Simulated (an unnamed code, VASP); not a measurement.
LaAl3N4: VASP beside the unnamed code

```
Al La N
1.0
     3.26836    0.00000    0.00000
    -1.63418    2.83048    0.00000
     0.00000    0.00000   10.96193
Al La N
3 1 4
Direct
  0.33333 0.66667 0.03135
  0.33333 0.66667 0.46911
  0.66667 0.33333 0.25010
  0.66667 0.33333 0.74809
  0.33333 0.66667 0.20481
  0.33333 0.66667 0.64119
  0.66667 0.33333 0.42392
  0.66667 0.33333 0.98144
```

Alike in both runs: task single point; functional PBE0; k mesh 6 × 6 × 2; no spin polarisation.

|  | VASP | unnamed code |
| --- | --- | --- |
| version | VASP 6.6.1 | unnamed code |
| potentials or method | VASP PAW PBE potentials, release 64 (Al, La, N) | plane waves, PAW |
| plane-wave cutoff (eV) | 520 | 420 |
| occupations | gaussian, width 0.01 eV | fixed |
| valence electrons in the cell | 40 | 40 |

|  | VASP | unnamed code | unnamed code less VASP |
| --- | --- | --- | --- |
| gap on the k mesh at the Fermi level (eV) | 2.79 | 2.75 | -0.034 |
| pressure (GPa) | -0.8 | -0.7 | +0.17 |
| traceless stress, the component that is largest in VASP (GPa) | -0.72 | -0.82 | -0.105 |
| rms of the force components (eV/Å) | 0.106 | 0.104 | -0.0016 |

Atom by atom the forces differ by 0.004 eV/Å (rms over components). The unnamed code's warnings: stress exchange threshold loose, stress scf threshold loose.

Spin-orbit coupling is off throughout.

Cost of the runs:

|  | VASP | unnamed code |
| --- | --- | --- |
| wall time | not given | 60 s |
| run on | 2 cores (one MPI rank each) | 4 threads |
| processor | Intel Xeon Platinum 8488C (Sapphire Rapids) | Arm Neoverse V2 |
| launch command | `mpirun -np 2 vasp_std > vasp.out` | `dft run input.yaml --threads 4 --pin off --max-ram 6451MiB --backend cpu --events-out ev --progress --plain --runs-dir out` |

Each time is that of a single run on a shared host, so it is rough. A time includes anything else that the run computed. The unnamed code was a development build.
